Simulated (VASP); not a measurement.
# AlIn2B2As (R-3m) in VASP: single point with PBE

Aim: the single point of AlIn2B2As with PBE.

Program: VASP 6.6.1. These are calculated values, not measurements. Logs are shortened: lines on timing, memory, paths and dates and some standing lists are left out, and cuts for length are marked.

**1. The cell of the first run**

It takes space group R-3m (No. 166, trigonal). Conventional cell: a = 4.877 Å, b = 4.877 Å, c = 15.686 Å, α = 90.00°, β = 90.00°, γ = 120.00°. Within 3.9 Å of Al (site symmetry -3m) lie 6 B at 2.84 Å and 8 In at 3.31 to 3.41 Å and 6 As at 3.84 Å. Within 3.0 Å of In (site symmetry 3m) lie 1 B at 2.29 Å and 3 As at 2.90 Å. B (site symmetry 3m) has 1 As at 2.24 Å and 1 In at 2.29 Å and 3 Al at 2.84 Å and 3 B at 2.92 Å within 3.0 Å. As (site symmetry -3m) has 2 B at 2.24 Å and 6 In at 2.90 Å within 3.0 Å.

The cell was generated, and may not be a known phase.

**2. Single point, PBE**

Input file INCAR:

```
PREC = Accurate
ENCUT = 500
EDIFF = 1E-6
ISMEAR = 0
SIGMA = 0.2
LREAL = False
LASPH = True
NELM = 120
ALGO = Normal
ISIF = 2
LWAVE = False
LCHARG = True
GGA = PE
LELF = True
LVHAR = True
NBANDS = 29
GGA_COMPAT = False
```

Input file KPOINTS:

```
Automatic mesh
0
Gamma
  4 4 4
```

Input file POSCAR:

```
AlIn2B2As
1.0
    2.4386562563      1.4079588444      5.2286691498
   -2.4386562563      1.4079588444      5.2286691498
    0.0000000000     -2.8159176936      5.2286691485
Al In B As
1 2 2 1
Direct
    0.0000000000      0.0000000000      0.0000000000
    0.7888504398      0.7888504398      0.7888504398
    0.2111495602      0.2111495602      0.2111495602
    0.6425654232      0.6425654232      0.6425654232
    0.3574345768      0.3574345768      0.3574345768
    0.5000000000      0.5000000000      0.5000000000
```

Potentials or basis: VASP PAW PBE potentials, release 64 (Al, In_d, B, As).

The run is started by

```console
$ cat potpaw_PBE.64/Al/POTCAR potpaw_PBE.64/In_d/POTCAR potpaw_PBE.64/B/POTCAR potpaw_PBE.64/As/POTCAR > POTCAR
$ mpirun -np 1 vasp_std > vasp.out
```

OUTCAR:

```text
PREC = Accurate
   ENCUT = 500
   EDIFF = 1E-6
   ISMEAR = 0
   LREAL = False
   LASPH = True
   NELM = 120
   ISIF = 2
   GGA = PE

 ion  position               nearest neighbor table
   1  0.000  0.000  0.000-   2 3.31   3 3.31   2 3.41   3 3.41   2 3.41   2 3.41   3 3.41   3 3.41

   2  0.789  0.789  0.789-   4 2.29   6 2.90   6 2.90   6 2.90   3 3.14   3 3.14   3 3.14   1 3.31
                             1 3.41   1 3.41   1 3.41
   3  0.211  0.211  0.211-   5 2.29   6 2.90   6 2.90   6 2.90   2 3.14   2 3.14   2 3.14   1 3.31
                             1 3.41   1 3.41   1 3.41
   4  0.643  0.643  0.643-   6 2.24   2 2.29
   5  0.357  0.357  0.357-   6 2.24   3 2.29
   6  0.500  0.500  0.500-   4 2.24   5 2.24   3 2.90   2 2.90   3 2.90   3 2.90   2 2.90   2 2.90

  LATTYP: Found a trigonal (rhomboedric) cell.
 ALAT       =     5.9387181716
 COS(alpha) =     0.6627548286

  Lattice vectors:

 A1 = (   2.4386562563,   1.4079588444,   5.2286691498)
 A2 = (  -2.4386562563,   1.4079588444,   5.2286691498)
 A3 = (   0.0000000000,  -2.8159176936,   5.2286691485)

Analysis of symmetry for initial positions (statically):
=====================================================================
 Subroutine PRICEL returns:
 Original cell was already a primitive cell.

 Routine SETGRP: Setting up the symmetry group for a
 trigonal (rhombohedral) supercell.

 Subroutine GETGRP returns: Found 12 space group operations
 (whereof 12 operations were pure point group operations)
 out of a pool of 12 trial point group operations.

The static configuration has the point symmetry D_3d.

Analysis of symmetry for dynamics (positions and initial velocities):
=====================================================================
 Subroutine PRICEL returns:
 Original cell was already a primitive cell.

 Routine SETGRP: Setting up the symmetry group for a
 trigonal (rhombohedral) supercell.

 Subroutine GETGRP returns: Found 12 space group operations
 (whereof 12 operations were pure point group operations)
 out of a pool of 12 trial point group operations.

The dynamic configuration has the point symmetry D_3d.

 Subroutine INISYM returns: Found 12 space group operations
 (whereof 12 operations are pure point group operations),
 and found     1 'primitive' translations

[... 88 lines left out ...]
   ENCUT  =  500.0 eV  36.75 Ry    6.06 a.u.  10.83 10.83 10.83*2*pi/ulx,y,z
   NELM   =    120;   NELMIN=  2; NELMDL= -5     # of ELM steps
   EDIFF  = 0.1E-05   stopping-criterion for ELM
   LREAL  =      F    real-space projection
   EDIFFG = 0.1E-04   stopping-criterion for IOM
   NSW    =      0    number of steps for IOM
   IBRION =     -1    ionic relax: 0-MD 1-quasi-New 2-CG
   NFREE  =      0    steps in history (QN), initial steepest desc. (CG)
   ISIF   =      2    stress and relaxation
   ISYM   =      2    0-nonsym 1-usesym 2-fastsym
   POTIM  = 0.5000    time-step for ionic-motion
   TEBEG  =    0.0;   TEEND  =   0.0 temperature during run
   PSTRESS=    0.0 pullay stress
   NELECT =      40.0000    total number of electrons
   NUPDOWN=      -1.0000    fix difference up-down
   EMIN   =  10.00;   EMAX   =-10.00  energy-range for DOS
   EFERMI =   0.00;   METHOD = LEGACY
   ISMEAR =     0;   SIGMA  =   0.20  broadening in eV -4-tet -1-fermi 0-gaus
   EFERMI_NEDOS =   21; number of points for ismear=-14 and -15
   IALGO  =     38    algorithm
   IMIX   =      4    mixing-type and parameters
     AMIX     =   0.40;   BMIX     =  1.00
     AMIX_MAG =   1.60;   BMIX_MAG =  1.00
  volume/ion in A,a.u.               =      17.95       121.15
  Fermi-wavevector in a.u.,A,eV,Ry     =   1.176704  2.223648 18.839061  1.384632
  Thomas-Fermi vector in A             =   2.313063
   LORBIT       =      0    0 simple, 1 ext, 2 COOP (PROOUT), +10 PAW based schemes
   GGA     = PE    functional components
   LHFCALC =     F    Hartree Fock is set to
   AEXX    =    0.0000 exact exchange contribution
   IVDW    =     0    specifies the selected vdW correction
   LEPSILON=     F    determine dielectric tensor
   LRPA    =     F    only Hartree local field effects (RPA)
 non-spin polarized calculation
 Gauss-broadening in eV      SIGMA  =   0.20
  energy-cutoff  :      500.00
  volume of cell :      107.72
 maximum number of plane-waves:      2774
 NGX is ok and might be reduce to    48

 number of electron      40.0000001 magnetization

 Free energy of the ion-electron system (eV)
  ---------------------------------------------------
  ext. energy  EPLUGINS =         0.00000000
  ---------------------------------------------------
  free energy    TOTEN  =       -21.03555703 eV

  energy without entropy =      -21.00894164  energy(sigma->0) =      -21.02224934

 E-fermi :   6.8834     XC(G=0): -10.4373

 val. band max:        6.8182230562   @ k =   0.2500   0.2500   0.2500
 cond. band min:       7.0758348462   @ k =   0.5000   0.2500   0.0000
 fundamental gap:      0.2576117900
 Fermi energy:         6.8833840956

 k-point     1 :       0.0000    0.0000    0.0000
  band No.  band energies     occupation
      1      -7.9788      2.00000
      2      -7.9788      2.00000
      3      -7.9517      2.00000
      4      -7.9517      2.00000
      5      -7.9141      2.00000
      6      -7.8915      2.00000
[... 405 lines left out ...]
     28      11.4521      0.00000
     29      12.4876      0.00000

------------------------ aborting loop because EDIFF is reached ----------------------------------------

  FORCE on cell =-STRESS in cart. coord.  units (eV):
  Direction    XX          YY          ZZ          XY          YZ          ZX
  --------------------------------------------------------------------------------------
  -------------------------------------------------------------------------------------
  Total        0.0632870      0.0632870      0.1078193     -0.0000000     -0.0000000      0.0000000
  in kB        0.9413304      0.9413304      1.6037032     -0.0000000     -0.0000000      0.0000000
  external PRESSURE =       1.1621213 kB  Pullay stress =       0.0000000 kB

 VOLUME and BASIS-vectors are now :
 -----------------------------------------------------------------------------
  energy-cutoff  :      500.00
  volume of cell :      107.72
      direct lattice vectors                 reciprocal lattice vectors
     2.438656256  1.407958844  5.228669150     0.205030946  0.118374672  0.063751085
    -2.438656256  1.407958844  5.228669150    -0.205030946  0.118374672  0.063751085
     0.000000000 -2.815917694  5.228669148     0.000000000 -0.236749344  0.063751085

 POSITION                                       TOTAL-FORCE (eV/Angst)
 -----------------------------------------------------------------------------------
      0.00000      0.00000      0.00000        -0.000000     -0.000000     -0.000000
      0.00000     -0.00000     12.37391        -0.000000      0.000000     -0.017159
      0.00000     -0.00000      3.31209        -0.000000     -0.000000      0.017159
      0.00000     -0.00000     10.07929        -0.000000     -0.000000      0.025519
      0.00000     -0.00000      5.60672        -0.000000      0.000000     -0.025519
      0.00000     -0.00000      7.84300         0.000000      0.000000     -0.000000
 -----------------------------------------------------------------------------------
    total drift:                                0.000000      0.000000     -0.000000

  FREE ENERGIE OF THE ION-ELECTRON SYSTEM (eV)
  ---------------------------------------------------
  free  energy   TOTEN  =       -21.0355570330 eV

  energy  without entropy=      -21.0089416430  energy(sigma->0) =      -21.02224934
```

OSZICAR:

```text
N       E                     dE             d eps       ncg     rms          rms(c)
DAV:   1     0.317819383746E+03    0.31782E+03   -0.17337E+04   754   0.150E+03
DAV:   2     0.119745173558E+02   -0.30584E+03   -0.29630E+03   764   0.381E+02
DAV:   3    -0.205044305619E+02   -0.32479E+02   -0.31312E+02   957   0.129E+02
DAV:   4    -0.218531301437E+02   -0.13487E+01   -0.13413E+01   922   0.253E+01
DAV:   5    -0.219099916961E+02   -0.56862E-01   -0.56823E-01  1115   0.515E+00    0.707E+00
DAV:   6    -0.210588542085E+02    0.85114E+00   -0.44765E+00  1079   0.142E+01    0.370E+00
DAV:   7    -0.210450224429E+02    0.13832E-01   -0.53861E-01   834   0.304E+00    0.189E+00
DAV:   8    -0.210376577504E+02    0.73647E-02   -0.41348E-02  1098   0.110E+00    0.612E-01
DAV:   9    -0.210355765108E+02    0.20812E-02   -0.71540E-03  1027   0.402E-01    0.150E-01
DAV:  10    -0.210355511330E+02    0.25378E-04   -0.14025E-03   854   0.194E-01    0.971E-02
DAV:  11    -0.210355579478E+02   -0.68149E-05   -0.13846E-04  1158   0.799E-02    0.209E-02
DAV:  12    -0.210355577843E+02    0.16356E-06   -0.24420E-05  1047   0.379E-02    0.883E-03
DAV:  13    -0.210355570330E+02    0.75130E-06   -0.28391E-06   719   0.816E-03
   1 F= -.21035557E+02 E0= -.21022249E+02  d E =-.266154E-01
```

stdout:

```text
POSCAR found type information on POSCAR AlInB As
 POSCAR found :  4 types and       6 ions
 scaLAPACK will be used
 LDA part: xc-table for (Slater+PW92), standard interpolation
 POSCAR, INCAR and KPOINTS ok, starting setup
 FFT: planning ... GRIDC
 FFT: planning ... GRID_SOFT
 FFT: planning ... GRID
 WAVECAR not read
 entering main loop
```

It took 1.8 min on 1 thread of Intel Xeon 8481C, shared host; peak memory 0.34 GiB.

Results:

| Quantity | Value |
| --- | --- |
| Free energy | -21.0356 eV |
| Pressure | 0.1 GPa |
| Largest force | 0.026 eV/Å |
| Band gap on the k mesh | zero (bands 20 and 21 overlap by 1.45 eV) |

Forces in eV/Å, atoms in the order of the input:
```
Al   0.000  0.000  0.000
In   0.000  0.000 -0.017
In   0.000  0.000  0.017
B    0.000  0.000  0.026
B    0.000  0.000 -0.026
As   0.000  0.000  0.000
```

Caveat: the k points lie up to 0.39 Å⁻¹ apart, too coarse for converged energies and pressures of a metal; spin-orbit coupling is left out, which moves the levels of the heavy elements.

The gap in the log of VASP goes by the Fermi energy; the results here count the filled bands.